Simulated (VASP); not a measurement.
# Li (Im-3m) in VASP: further runs, part 2 of 2

VASP 6.6.1. Earlier steps stand in the parts before.

## 4. Relaxation of cell and atoms, PBE

This run uses another cell than the first one, of 21.62 Å³/atom.

INCAR

```
SYSTEM = Li
  PREC = Accurate
  ENCUT = 750
  EDIFF = 1E-7
  ISMEAR = 0
  SIGMA = 0.05
  LREAL = .False.
  LASPH = .True.
  NELM = 120
  ALGO = Normal
  ISIF = 3
  LWAVE = .False.
  LCHARG = .False.
  GGA = PE
  IBRION = 2
  NSW = 50
  EDIFFG = -0.01
  GGA_COMPAT = .False.
  NELMIN = 4
```

KPOINTS

```
regular mesh
0
Gamma
  6 6 6
  0 0 0
```

POSCAR

```
Li
1.0
    3.5100000000      0.0000000000      0.0000000000
    0.0000000000      3.5100000000      0.0000000000
    0.0000000000      0.0000000000      3.5100000000
Li
2
Direct
    0.0000000000      0.0000000000      0.0000000000
    0.5000000000      0.5000000000      0.5000000000
```

Potentials or basis: VASP PAW PBE potentials, release 64 (Li_sv).

Run with:

```console
$ cat potpaw_PBE.64/Li_sv/POTCAR > POTCAR
$ mpirun -np 1 vasp_std > vasp.out
```

OUTCAR:

```text
SYSTEM = Li
   PREC = Accurate
   ENCUT = 750
   EDIFF = 1E-7
   ISMEAR = 0
   LREAL = .False.
   LASPH = .True.
   NELM = 120
   ISIF = 3
   GGA = PE
   IBRION = 2
   NSW = 50
   EDIFFG = -0.01
   NELMIN = 4

 ion  position               nearest neighbor table
   1  0.000  0.000  0.000-
   2  0.500  0.500  0.500-

  LATTYP: Found a simple cubic cell.
 ALAT       =     3.5100000000

  Lattice vectors:

 A1 = (   3.5100000000,   0.0000000000,   0.0000000000)
 A2 = (   0.0000000000,   3.5100000000,   0.0000000000)
 A3 = (   0.0000000000,   0.0000000000,   3.5100000000)

Analysis of symmetry for initial positions (statically):
=====================================================================
 Subroutine PRICEL returns following result:

  LATTYP: Found a body centered cubic cell.
 ALAT       =     3.5100000000

  Lattice vectors:

 A1 = (   1.7550000000,   1.7550000000,  -1.7550000000)
 A2 = (  -1.7550000000,   1.7550000000,   1.7550000000)
[... 161 lines left out ...]
 Gauss-broadening in eV      SIGMA  =   0.05
  energy-cutoff  :      750.00
  volume of cell :       43.24
 maximum number of plane-waves:      2040
 NGX is ok and might be reduce to    32

--------------------------------------- Ionic step        1  -------------------------------------------

 number of electron       5.9999997 magnetization

 Free energy of the ion-electron system (eV)
  ---------------------------------------------------
  ext. energy  EPLUGINS =         0.00000000
  ---------------------------------------------------
  free energy    TOTEN  =        -3.80242893 eV

  energy without entropy =       -3.79722533  energy(sigma->0) =       -3.79982713

------------------------ aborting loop because EDIFF is reached ----------------------------------------

  FORCE on cell =-STRESS in cart. coord.  units (eV):
  Direction    XX          YY          ZZ          XY          YZ          ZX
  --------------------------------------------------------------------------------------
  -------------------------------------------------------------------------------------
  Total       -0.2566154     -0.2566154     -0.2566154      0.0000000      0.0000000      0.0000000
  in kB       -9.5076233     -9.5076233     -9.5076233      0.0000000      0.0000000      0.0000000
  external PRESSURE =      -9.5076233 kB  Pullay stress =       0.0000000 kB
[... 59 lines left out ...]
--------------------------------------- Ionic step        3  -------------------------------------------

 number of electron       6.0000007 magnetization

 Free energy of the ion-electron system (eV)
  ---------------------------------------------------
  ext. energy  EPLUGINS =         0.00000000
  ---------------------------------------------------
  free energy    TOTEN  =        -3.81186139 eV

  energy without entropy =       -3.80665778  energy(sigma->0) =       -3.80925959

 E-fermi :   0.6412     XC(G=0):  -7.0533

 val. band max:        0.3673103962   @ k =   0.5000   0.3333   0.0000
 cond. band min:       0.6627549125   @ k =   0.5000   0.3333   0.1667
 fundamental gap:      0.2954445163
 Fermi energy:         0.6411777397

 k-point     1 :       0.0000    0.0000    0.0000
  band No.  band energies     occupation
      1     -45.8808      2.00000
      2     -45.8479      2.00000
      3      -2.9419      2.00000
      4       6.1699      0.00000
      5       6.1699      0.00000
      6       6.1699      0.00000
      7       8.4255      0.00000
[... 217 lines left out ...]
  FREE ENERGIE OF THE ION-ELECTRON SYSTEM (eV)
  ---------------------------------------------------
  free  energy   TOTEN  =        -3.8118613860 eV

  energy  without entropy=       -3.8066577849  energy(sigma->0) =       -3.80925959

 reached required accuracy - stopping structural energy minimisation
```

Wall time 14 s (1 thread of Intel Xeon 8481C, shared host); peak memory 0.17 GiB.

What came out:

```yaml
Free_energy: -3.8119 eV
Relaxed_volume: 20.19 Å³/atom
Relaxed_cell: a = 3.431 Å, b = 3.431 Å, c = 3.431 Å, α = 90.00°, β = 90.00°, γ = 90.00°
Space_group_after_relaxing_to_0.1_Å: Im-3m (No. 229)
Energy_gained_by_relaxing: 4.7 meV/atom
Ionic_steps: 3
Pressure_after_relaxing: -0.1 GPa
Band_gap_on_the_k_mesh: zero (bands 3 and 4 overlap by 4.54 eV)
```

Step by step:
```csv
step,energy change (eV),largest force (eV/Å),pressure (GPa),volume (Å³)
1,0.0000,0.0000,-0.95,43.24
2,-0.0042,0.0000,-0.73,42.45
3,-0.0094,0.0000,-0.07,40.39
```

Final structure:
```
Li
1.0
     3.43100    0.00000    0.00000
     0.00000    3.43100    0.00000
     0.00000    0.00000    3.43100
Li
2
Direct
  0.00000 0.00000 0.00000
  0.50000 0.50000 0.50000
```

Levels at points of the mesh, in eV from the Fermi level:
```
           k point  band 1  band 2  band 3  band 4  band 5  band 6  band 7
(0.00, 0.00, 0.00)  -46.52  -46.49   -3.58    5.53    5.53    5.53    7.78
(0.50, 0.00, 0.00)  -46.50  -46.50   -1.16   -1.16    8.56    8.56    8.56
(0.50, 0.50, 0.00)  -46.50  -46.50    0.24    0.24    3.25    3.25   10.38
(0.50, 0.50, 0.50)  -46.50  -46.50    3.38    3.38    3.38    3.38    3.38
```

## 5. Single point, PBE

INCAR

```
PREC = Accurate
ENCUT = 750
EDIFF = 1E-6
ISMEAR = 0
SIGMA = 0.05
LREAL = F
LASPH = T
NELM = 120
ALGO = Normal
ISIF = 2
LWAVE = F
LCHARG = F
GGA = PE
NBANDS = 10
GGA_COMPAT = F
```

KPOINTS

```
Automatic mesh
0
Gamma
  6 6 6
```

POSCAR

```
Li
1.0
    3.4291986210      0.0000000000      0.0000000000
    0.0000000000      3.4291986210      0.0000000000
    0.0000000000      0.0000000000      3.4291986210
Li
2
Direct
    0.0000000000      0.0000000000      0.0000000000
    0.5000000000      0.5000000000      0.5000000000
```

Run with:

```console
$ cat potpaw_PBE.64/Li_sv/POTCAR > POTCAR
$ mpirun -np 1 vasp_std > vasp.out
```

Wall time 5.7 s (1 thread of Intel Xeon (Emerald Rapids), shared host); peak memory 0.16 GiB.

It converged, with:

```
Free energy            : -3.8102 eV
Pressure               : -0.1 GPa
Band gap on the k mesh : zero (bands 3 and 4 overlap by 4.55 eV)
```

Levels at points of the mesh, in eV from the Fermi level:
```tsv
k point	band 1	band 2	band 3	band 4	band 5	band 6
(0.00, 0.00, 0.00)	-46.52	-46.49	-3.59	5.53	5.53	5.53
(0.50, 0.00, 0.00)	-46.50	-46.50	-1.16	-1.16	8.56	8.56
(0.50, 0.50, 0.00)	-46.50	-46.50	0.24	0.24	3.26	3.26
(0.50, 0.50, 0.50)	-46.50	-46.50	3.39	3.39	3.39	3.39
```

## 6. Summary

| task | cell | gap on the mesh (eV) | pressure (GPa) | relaxed volume (Å³/atom) |
| --- | --- | --- | --- | --- |
| single point | a = 3.429 Å, 2 atoms | none | -0.1 | - |
| relaxation of cell and atoms | relaxed from a = 3.429 Å, 2 atoms | none | -0.1 | 20.13 |
| relaxation of cell and atoms | relaxed from a = 3.510 Å, 2 atoms | none | -0.1 | 20.19 |

Alike in all rows: level PBE; potentials or basis VASP PAW PBE potentials, release 64 (Li_sv); no spin polarisation; k mesh 6 × 6 × 6; cutoff (eV) 750; smearing gaussian 0.05 eV.

Total energies depend on the potentials used, so only differences within one code and one set of settings carry meaning.

The gap in the log of VASP goes by the Fermi energy; the results here count the filled bands.